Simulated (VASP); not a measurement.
Write the native input for VASP 6.6.1 that does the following.

| Item | Value |
| --- | --- |
| Task | single point |
| Functional | PBE |
| Potentials or basis | VASP PAW PBE potentials, release 64 (Zr_sv, O) |
| Cutoff | 600 eV |
| k mesh | 8 × 8 × 8 |
| Occupations | gaussian, width 0.05 eV |
| Spin | no spin polarisation |
| Dipole correction | no |
| Further INCAR settings | ALGO = Normal; EDIFF = 1e-06; NBANDS = 19 |

The structure of ZrO2 lies in POSCAR:

```
ZrO2
1.0
    0.0000000000      2.6110500000      2.4969750000
    2.6110500000      0.0000000000      2.4969750000
    2.6110500000      2.6110500000      0.0000000000
Zr O
1 2
Direct
    0.0000000000      0.0000000000      0.0000000000
    0.2500000000      0.2500000000      0.2500000000
    0.7500000000      0.7500000000      0.7500000000
```

This cell differs from its parent crystal: strain +0.030 along x and y, -0.015 along z.

These files were run (other wordings do the same):

INCAR

```
PREC = Accurate
ENCUT = 600
EDIFF = 1E-6
ISMEAR = 0
SIGMA = 0.05
LREAL = F
LASPH = T
NELM = 120
ALGO = Normal
ISIF = 2
LWAVE = F
LCHARG = F
GGA = PE
NBANDS = 19
GGA_COMPAT = F
```

KPOINTS

```
Automatic mesh
0
Gamma
  8 8 8
```

Potentials or basis: VASP PAW PBE potentials, release 64 (Zr_sv, O).

Launch:

```console
$ cat potpaw_PBE.64/Zr_sv/POTCAR potpaw_PBE.64/O/POTCAR > POTCAR
$ mpirun -np 1 vasp_std > vasp.out
```

Results of the run:

| Quantity | Value |
| --- | --- |
| Pressure | -3.7 GPa |
| Band gap on the k mesh | 2.73 eV (least direct gap 3.19 eV) |

Caveat: the cell differs from its parent crystal (strain +0.030 along x and y, -0.015 along z); the stress differs along the axes, from -10 to 9 GPa.

Run time: 95 s on 1 thread of Intel Xeon 8259CL, on a shared host, peak memory 0.2 GiB.
